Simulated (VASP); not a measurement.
# Ca (Im-3m) in VASP: further runs

The runs below take Ca through single point, relaxation of cell and atoms, with PBEsol.

All numbers are computed with VASP 6.6.1; they aren't measurements. Logs are shortened: lines on timing, memory, paths and dates and some standing lists are left out, and cuts for length are marked.

## 1. The cell of the first run

It takes space group Im-3m (No. 229, cubic). Conventional cell: a = 4.323 Å, b = 4.323 Å, c = 4.323 Å, α = 90.00°, β = 90.00°, γ = 90.00°. Within 4.9 Å of Ca (site symmetry m-3m) lie 14 Ca at 3.74 to 4.32 Å.

This isn't the form of Ca at room conditions, which is fcc.

## 2. Single point, PBEsol

File INCAR:

```
PREC = Accurate ; ENCUT = 500
EDIFF = 1E-6 ; ISMEAR = -1
SIGMA = 0.05 ; LREAL = False
LASPH = True ; NELM = 120
ALGO = Normal ; ISIF = 2
LWAVE = False ; LCHARG = True
GGA = PS ; LELF = True
LVHAR = True ; NBANDS = 11
GGA_COMPAT = False
```

File KPOINTS:

```
regular mesh
0
Gamma
  15 15 15
```

File POSCAR:

```
Ca
1.0
   -2.1616319730      2.1616319730      2.1616319730
    2.1616319730     -2.1616319730      2.1616319730
    2.1616319730      2.1616319730     -2.1616319730
Ca
1
Direct
    0.0000000000      0.0000000000      0.0000000000
```

Potentials or basis: VASP PAW PBE potentials, release 64 (Ca_sv).

Run with:

```console
$ cat potpaw_PBE.64/Ca_sv/POTCAR > POTCAR
$ mpirun -np 1 vasp_std > vasp.out
```

OUTCAR:

```text
PREC = Accurate
   ENCUT = 500
   EDIFF = 1E-6
   ISMEAR = -1
   LREAL = False
   LASPH = True
   NELM = 120
   ISIF = 2
   GGA = PS

 ion  position               nearest neighbor table
   1  0.000  0.000  0.000-

  LATTYP: Found a body centered cubic cell.
 ALAT       =     4.3232639460

  Lattice vectors:

 A1 = (  -2.1616319730,   2.1616319730,   2.1616319730)
 A2 = (   2.1616319730,  -2.1616319730,   2.1616319730)
 A3 = (   2.1616319730,   2.1616319730,  -2.1616319730)

Analysis of symmetry for initial positions (statically):
=====================================================================
 Subroutine PRICEL returns:
 Original cell was already a primitive cell.

 Routine SETGRP: Setting up the symmetry group for a
 body centered cubic supercell.

 Subroutine GETGRP returns: Found 48 space group operations
 (whereof 48 operations were pure point group operations)
 out of a pool of 48 trial point group operations.

The static configuration has the point symmetry O_h .

Analysis of symmetry for dynamics (positions and initial velocities):
=====================================================================
 Subroutine PRICEL returns:
 Original cell was already a primitive cell.

 Routine SETGRP: Setting up the symmetry group for a
 body centered cubic supercell.

 Subroutine GETGRP returns: Found 48 space group operations
 (whereof 48 operations were pure point group operations)
 out of a pool of 48 trial point group operations.

The dynamic configuration has the point symmetry O_h .

 Subroutine INISYM returns: Found 48 space group operations
 (whereof 48 operations are pure point group operations),
 and found     1 'primitive' translations

----------------------------------------------------------------------------------------

                                     Primitive cell

  volume of cell :      40.4022

  direct lattice vectors                    reciprocal lattice vectors
    -2.161631973  2.161631973  2.161631973     0.000000000  0.231306719  0.231306719
     2.161631973 -2.161631973  2.161631973     0.231306719  0.000000000  0.231306719
     2.161631973  2.161631973 -2.161631973     0.231306719  0.231306719  0.000000000

  length of vectors
     3.744056405  3.744056405  3.744056405     0.327117099  0.327117099  0.327117099

  position of ions in fractional coordinates (direct lattice)
     0.000000000  0.000000000  0.000000000

  ion indices of the primitive-cell ions
   primitive index   ion index
                 1           1

----------------------------------------------------------------------------------------

 KPOINTS: regular mesh

Automatic generation of k-mesh.
 Grid dimensions read from file:
 generate k-points for:   15   15   15

 Generating k-lattice:

  Cartesian coordinates                     Fractional coordinates (reciprocal lattice)
     0.000000000  0.015420448  0.015420448     0.066666667  0.000000000  0.000000000
     0.015420448  0.000000000  0.015420448     0.000000000  0.066666667  0.000000000
     0.015420448  0.015420448  0.000000000     0.000000000  0.000000000  0.066666667

  Length of vectors
     0.021807807  0.021807807  0.021807807

  Shift w.r.t. Gamma in fractional coordinates (k-lattice)
     0.000000000  0.000000000  0.000000000

 Subroutine IBZKPT returns following result:
 ===========================================

 Found    120 irreducible k-points:

 Following reciprocal coordinates:
            Coordinates               Weight
  0.000000  0.000000  0.000000      1.000000
  0.066667  0.000000  0.000000     12.000000
  0.133333  0.000000  0.000000     12.000000
  0.200000  0.000000  0.000000     12.000000
  0.266667  0.000000  0.000000     12.000000
  0.333333  0.000000  0.000000     12.000000
[... 16 lines left out ...]
  0.333333  0.200000  0.000000     48.000000
  0.400000  0.200000 -0.000000     24.000000
 [... further k-points ...]
   k-points           NKPTS =    120   k-points in BZ     NKDIM =    120   number of bands    NBANDS=     11
   number of dos      NEDOS =    301   number of ions     NIONS =      1
   total plane-waves  NPLWV =  21952
   dimension x,y,z NGX =    28 NGY =   28 NGZ =   28
   dimension x,y,z NGXF=    56 NGYF=   56 NGZF=   56
   ions per type =               1
   NGX,Y,Z   is equivalent  to a cutoff of  12.43, 12.43, 12.43 a.u.
   NGXF,Y,Z  is equivalent  to a cutoff of  24.87, 24.87, 24.87 a.u.
 SYSTEM =  unknown system
   PREC   = accura    normal or accurate (medium, high low for compatibility)
   ISTART =      0    job   : 0-new  1-cont  2-samecut
   ICHARG =      2    charge: 1-file 2-atom 10-const
   ISPIN  =      1    spin polarized calculation?
   LNONCOLLINEAR =      F non collinear calculations
   LSORBIT =      F    spin-orbit coupling
   LASPH  =      T    aspherical Exc in radial PAW
   ENCUT  =  500.0 eV  36.75 Ry    6.06 a.u.   6.83  6.83  6.83*2*pi/ulx,y,z
   NELM   =    120;   NELMIN=  2; NELMDL= -5     # of ELM steps
   EDIFF  = 0.1E-05   stopping-criterion for ELM
   LREAL  =      F    real-space projection
   EDIFFG = 0.1E-04   stopping-criterion for IOM
   NSW    =      0    number of steps for IOM
   IBRION =     -1    ionic relax: 0-MD 1-quasi-New 2-CG
   NFREE  =      0    steps in history (QN), initial steepest desc. (CG)
   ISIF   =      2    stress and relaxation
   ISYM   =      2    0-nonsym 1-usesym 2-fastsym
   POTIM  = 0.5000    time-step for ionic-motion
   TEBEG  =    0.0;   TEEND  =   0.0 temperature during run
   PSTRESS=    0.0 pullay stress
   NELECT =      10.0000    total number of electrons
   NUPDOWN=      -1.0000    fix difference up-down
   EMIN   =  10.00;   EMAX   =-10.00  energy-range for DOS
   EFERMI =   0.00;   METHOD = LEGACY
   ISMEAR =    -1;   SIGMA  =   0.05  broadening in eV -4-tet -1-fermi 0-gaus
   EFERMI_NEDOS =   21; number of points for ismear=-14 and -15
   IALGO  =     38    algorithm
   IMIX   =      4    mixing-type and parameters
     AMIX     =   0.40;   BMIX     =  1.00
     AMIX_MAG =   1.60;   BMIX_MAG =  1.00
  volume/ion in A,a.u.               =      40.40       272.65
  Fermi-wavevector in a.u.,A,eV,Ry     =   1.027874  1.942400 14.374886  1.056524
  Thomas-Fermi vector in A             =   2.161841
   LORBIT       =      0    0 simple, 1 ext, 2 COOP (PROOUT), +10 PAW based schemes
   GGA     = PS    functional components
   LHFCALC =     F    Hartree Fock is set to
   AEXX    =    0.0000 exact exchange contribution
   IVDW    =     0    specifies the selected vdW correction
   LEPSILON=     F    determine dielectric tensor
   LRPA    =     F    only Hartree local field effects (RPA)
 non-spin polarized calculation
  energy-cutoff  :      500.00
  volume of cell :       40.40
 maximum number of plane-waves:      1055
   NGX = 13   NGY = 13   NGZ = 13

 number of electron      10.0000002 magnetization

 Free energy of the ion-electron system (eV)
  ---------------------------------------------------
  ext. energy  EPLUGINS =         0.00000000
  ---------------------------------------------------
  free energy    TOTEN  =        -2.12335950 eV

  energy without entropy =       -2.10945014  energy(sigma->0) =       -2.11640482

 E-fermi :   2.1257     XC(G=0):  -7.9475

 val. band max:        2.1227998982   @ k =  -0.4667  -0.4667   0.0667
 cond. band min:       2.1307024979   @ k =  -0.4667  -0.4667   0.4000
 fundamental gap:      0.0079025997
 Fermi energy:         2.1256504982

 k-point     1 :       0.0000    0.0000    0.0000
  band No.  band energies     occupation
      1     -39.6615      2.00000
      2     -20.6462      2.00000
      3     -20.6462      2.00000
      4     -20.6462      2.00000
      5      -2.0430      2.00000
      6       4.4597      0.00000
      7       4.4597      0.00000
      8       4.4597      0.00000
      9       5.5766      0.00000
     10       5.5766      0.00000
     11      12.5466      0.00000

 k-point     2 :       0.0667    0.0000    0.0000
  band No.  band energies     occupation
      1     -39.6607      2.00000
      2     -20.6535      2.00000
      3     -20.6485      2.00000
      4     -20.6461      2.00000
      5      -1.9592      2.00000
      6       4.4061      0.00000
      7       4.4285      0.00000
      8       4.5242      0.00000
      9       5.5103      0.00000
     10       5.5778      0.00000
     11      12.4861      0.00000

 k-point     3 :       0.1333    0.0000    0.0000
  band No.  band energies     occupation
      1     -39.6584      2.00000
      2     -20.6744      2.00000
      3     -20.6554      2.00000
      4     -20.6461      2.00000
      5      -1.7118      2.00000
      6       4.2608      0.00000
      7       4.2926      0.00000
      8       4.7144      0.00000
      9       5.3907      0.00000
     10       5.5857      0.00000
     11      12.0634      0.00000

 k-point     4 :       0.2000    0.0000    0.0000
  band No.  band energies     occupation
      1     -39.6550      2.00000
      2     -20.7050      2.00000
      3     -20.6655      2.00000
      4     -20.6461      2.00000
      5      -1.3132      2.00000
      6       3.9942      0.00000
      7       4.0620      0.00000
      8       5.0204      0.00000
      9       5.3506      0.00000
     10       5.6104      0.00000
     11      11.1286      0.00000
[... 239 lines left out ...]
 k-point    22 :       0.2667    0.2000    0.0000
  band No.  band energies     occupation
      1     -39.6439      2.00000
      2     -20.7818      2.00000
      3     -20.7069      2.00000
      4     -20.6612      2.00000
      5       0.6226      2.00000
      6       2.8521      0.00000
      7       3.3489      0.00000
      8       5.3902      0.00000
      9       5.8175      0.00000
     10       6.4518      0.00000
     11       8.1953      0.00000

 k-point    23 :       0.3333    0.2000    0.0000
  band No.  band energies     occupation
      1     -39.6420      2.00000
      2     -20.7903      2.00000
      3     -20.7192      2.00000
      4     -20.6622      2.00000
      5       1.2603      2.00000
      6       2.4752      0.00184
      7       3.2110      0.00000
      8       5.4462      0.00000
      9       5.8293      0.00000
     10       6.8528      0.00000
     11       7.5400      0.00000

 k-point    24 :       0.4000    0.2000   -0.0000
  band No.  band energies     occupation
      1     -39.6414      2.00000
      2     -20.7930      2.00000
      3     -20.7240      2.00000
      4     -20.6625      2.00000
      5       1.6841      1.99971
      6       2.1584      0.68359
      7       3.1592      0.00000
      8       5.4464      0.00000
      9       5.8634      0.00000
     10       7.0381      0.00000
     11       7.2883      0.00000

 [... further k-points ...]

------------------------ aborting loop because EDIFF is reached ----------------------------------------

  FORCE on cell =-STRESS in cart. coord.  units (eV):
  Direction    XX          YY          ZZ          XY          YZ          ZX
  --------------------------------------------------------------------------------------
  -------------------------------------------------------------------------------------
  Total        0.0003695      0.0003695      0.0003695      0.0000000      0.0000000     -0.0000000
  in kB        0.0146511      0.0146511      0.0146511      0.0000000      0.0000000     -0.0000000
  external PRESSURE =       0.0146511 kB  Pullay stress =       0.0000000 kB

 VOLUME and BASIS-vectors are now :
 -----------------------------------------------------------------------------
  energy-cutoff  :      500.00
  volume of cell :       40.40
      direct lattice vectors                 reciprocal lattice vectors
    -2.161631973  2.161631973  2.161631973     0.000000000  0.231306719  0.231306719
     2.161631973 -2.161631973  2.161631973     0.231306719  0.000000000  0.231306719
     2.161631973  2.161631973 -2.161631973     0.231306719  0.231306719  0.000000000

 POSITION                                       TOTAL-FORCE (eV/Angst)
 -----------------------------------------------------------------------------------
      0.00000      0.00000      0.00000        -0.000000      0.000000     -0.000000
 -----------------------------------------------------------------------------------
    total drift:                               -0.000000     -0.000000     -0.000000

  FREE ENERGIE OF THE ION-ELECTRON SYSTEM (eV)
  ---------------------------------------------------
  free  energy   TOTEN  =        -2.1233594989 eV

  energy  without entropy=       -2.1094501356  energy(sigma->0) =       -2.11640482
```

Wall time 29 s (1 thread of Intel Xeon Platinum 8259CL at 2.50GHz (Skylake/Cascade Lake), shared host); peak memory 0.18 GiB.

Results:

```yaml
Free_energy: -2.1234 eV
Pressure: 0.0 GPa
Band_gap_on_the_k_mesh: zero (bands 5 and 6 overlap by 0.30 eV)
```

Caveat: the PAW data sets were made with another functional, which shifts forces and pressure a little.

## 3. Relaxation of cell and atoms, PBEsol

This run uses another cell than the first one, of 44.96 Å³/atom.

File INCAR:

```
SYSTEM = Ca
PREC = Accurate
ENCUT = 500
EDIFF = 1E-7
ISMEAR = -1
SIGMA = 0.05
LREAL = .FALSE.
LASPH = .TRUE.
NELM = 120
ALGO = Normal
ISIF = 3
LWAVE = .FALSE.
LCHARG = .FALSE.
GGA = PS
IBRION = 2
NSW = 60
EDIFFG = -0.01
GGA_COMPAT = .FALSE.
NELMIN = 4
```

File KPOINTS:

```
Automatic mesh
0
G
  15 15 15
  0 0 0
```

File POSCAR:

```
Ca
1.0
   -2.2400000000      2.2400000000      2.2400000000
    2.2400000000     -2.2400000000      2.2400000000
    2.2400000000      2.2400000000     -2.2400000000
Ca
1
Direct
    0.0000000000      0.0000000000      0.0000000000
```

Potentials or basis: VASP PAW PBE potentials, release 64 (Ca_sv).

Run with:

```console
$ cat potpaw_PBE.64/Ca_sv/POTCAR > POTCAR
$ mpirun -np 1 vasp_std > vasp.out
```

OUTCAR:

```text
SYSTEM = Ca
   PREC = Accurate
   ENCUT = 500
   EDIFF = 1E-7
   ISMEAR = -1
   LREAL = .FALSE.
   LASPH = .TRUE.
   NELM = 120
   ISIF = 3
   GGA = PS
   IBRION = 2
   NSW = 60
   EDIFFG = -0.01
   NELMIN = 4

 ion  position               nearest neighbor table
   1  0.000  0.000  0.000-

  LATTYP: Found a body centered cubic cell.
 ALAT       =     4.4800000000

  Lattice vectors:

 A1 = (  -2.2400000000,   2.2400000000,   2.2400000000)
 A2 = (   2.2400000000,  -2.2400000000,   2.2400000000)
 A3 = (   2.2400000000,   2.2400000000,  -2.2400000000)

Analysis of symmetry for initial positions (statically):
=====================================================================
 Subroutine PRICEL returns:
 Original cell was already a primitive cell.

 Routine SETGRP: Setting up the symmetry group for a
 body centered cubic supercell.

 Subroutine GETGRP returns: Found 48 space group operations
 (whereof 48 operations were pure point group operations)
 out of a pool of 48 trial point group operations.

The static configuration has the point symmetry O_h .

Analysis of symmetry for dynamics (positions and initial velocities):
=====================================================================
[... 168 lines left out ...]
  external PRESSURE =     -15.4439328 kB  Pullay stress =       0.0000000 kB
[... 92 lines left out ...]
--------------------------------------- Ionic step        4  -------------------------------------------

 number of electron      10.0000002 magnetization

 Free energy of the ion-electron system (eV)
  ---------------------------------------------------
  ext. energy  EPLUGINS =         0.00000000
  ---------------------------------------------------
  free energy    TOTEN  =        -2.12427428 eV

  energy without entropy =       -2.11036186  energy(sigma->0) =       -2.11731807

 E-fermi :   2.1249     XC(G=0):  -7.9471

 val. band max:        2.1219054708   @ k =  -0.4667  -0.4667   0.0667
 cond. band min:       2.1301748501   @ k =  -0.4667  -0.4667   0.4000
 fundamental gap:      0.0082693793
 Fermi energy:         2.1249150415

 k-point     1 :       0.0000    0.0000    0.0000
  band No.  band energies     occupation
      1     -39.6623      2.00000
      2     -20.6472      2.00000
      3     -20.6472      2.00000
      4     -20.6472      2.00000
      5      -2.0433      2.00000
      6       4.4589      0.00000
      7       4.4589      0.00000
      8       4.4589      0.00000
      9       5.5756      0.00000
[... 265 lines left out ...]
 k-point    24 :       0.4000    0.2000   -0.0000
  band No.  band energies     occupation
      1     -39.6421      2.00000
      2     -20.7940      2.00000
      3     -20.7250      2.00000
      4     -20.6635      2.00000
      5       1.6834      1.99971
      6       2.1576      0.68473
      7       3.1585      0.00000
      8       5.4454      0.00000
      9       5.8623      0.00000

 [... further k-points ...]

------------------------ aborting loop because EDIFF is reached ----------------------------------------

  FORCE on cell =-STRESS in cart. coord.  units (eV):
  Direction    XX          YY          ZZ          XY          YZ          ZX
  --------------------------------------------------------------------------------------
  -------------------------------------------------------------------------------------
  Total        0.0005033      0.0005033      0.0005033      0.0000000     -0.0000000      0.0000000
  in kB        0.0199562      0.0199562      0.0199562      0.0000000     -0.0000000      0.0000000
  external PRESSURE =       0.0199562 kB  Pullay stress =       0.0000000 kB
[... 16 lines left out ...]
  FREE ENERGIE OF THE ION-ELECTRON SYSTEM (eV)
  ---------------------------------------------------
  free  energy   TOTEN  =        -2.1242742802 eV

  energy  without entropy=       -2.1103618649  energy(sigma->0) =       -2.11731807

 reached required accuracy - stopping structural energy minimisation
```

OSZICAR:

```text
N       E                     dE             d eps       ncg     rms          rms(c)
DAV:   1     0.627342827915E+02    0.62734E+02   -0.50032E+03  2160   0.970E+02
DAV:   2    -0.808173576642E+00   -0.63542E+02   -0.63335E+02  2223   0.227E+02
DAV:   3    -0.206393264287E+01   -0.12558E+01   -0.12471E+01  3453   0.340E+01
[... 43 lines left out ...]
DAV:   5    -0.212427370744E+01   -0.33521E-04   -0.57398E-05  3396   0.426E-02    0.503E-03
DAV:   6    -0.212427457452E+01   -0.86708E-06   -0.16530E-06  3320   0.884E-03    0.233E-03
DAV:   7    -0.212427467454E+01   -0.10002E-06   -0.90607E-07  3505   0.820E-03    0.309E-03
DAV:   8    -0.212427428921E+01    0.38533E-06   -0.17920E-07  2421   0.538E-03    0.363E-04
DAV:   9    -0.212427428016E+01    0.90472E-08   -0.40576E-09  1112   0.669E-04
   4 F= -.21242743E+01 E0= -.21173181E+01  d E =-.233908E-01
```

CONTCAR:

```text
Ca
   1.00000000000000
    -2.1617480611331268    2.1617480611331268    2.1617480611331268
     2.1617480611331268   -2.1617480611331268    2.1617480611331268
     2.1617480611331268    2.1617480611331268   -2.1617480611331268
  Ca
     1
Direct
     1.0000000000000000    0.0000000000000000    0.0000000000000000

  0.00000000E+00  0.00000000E+00  0.00000000E+00
```

It took 1.7 min on 1 thread of Intel Xeon Platinum 8259CL at 2.50GHz (Skylake/Cascade Lake), shared host; peak memory 0.2 GiB.

Results:

```yaml
Free_energy: -2.1243 eV
Relaxed_volume: 40.41 Å³/atom
Relaxed_cell: a = 3.744 Å, b = 3.744 Å, c = 3.744 Å, α = 109.47°, β = 109.47°, γ = 109.47°
Space_group_after_relaxing_to_0.1_Å: Im-3m (No. 229)
Energy_gained_by_relaxing: 23.4 meV/atom
Ionic_steps: 4
Pressure_after_relaxing: 0.0 GPa
Band_gap_on_the_k_mesh: zero (bands 5 and 6 overlap by 0.30 eV)
```

The path:
```
step  energy change (eV)  largest force (eV/Å)  pressure (GPa)  volume (Å³)
   1              0.0000                0.0000           -1.54        44.96
   2             -0.0195                0.0000           -0.68        42.20
   3             -0.0234                0.0000           -0.07        40.58
   4             -0.0234                0.0000            0.00        40.41
```

Final structure:
```xyz
1
Lattice="-2.1617 2.1617 2.1617 2.1617 -2.1617 2.1617 2.1617 2.1617 -2.1617" Properties=species:S:1:pos:R:3 pbc="T T T"
Ca   -2.1617    2.1617    2.1617
```

Caveat: the PAW data sets were made with another functional, which shifts forces and pressure a little.
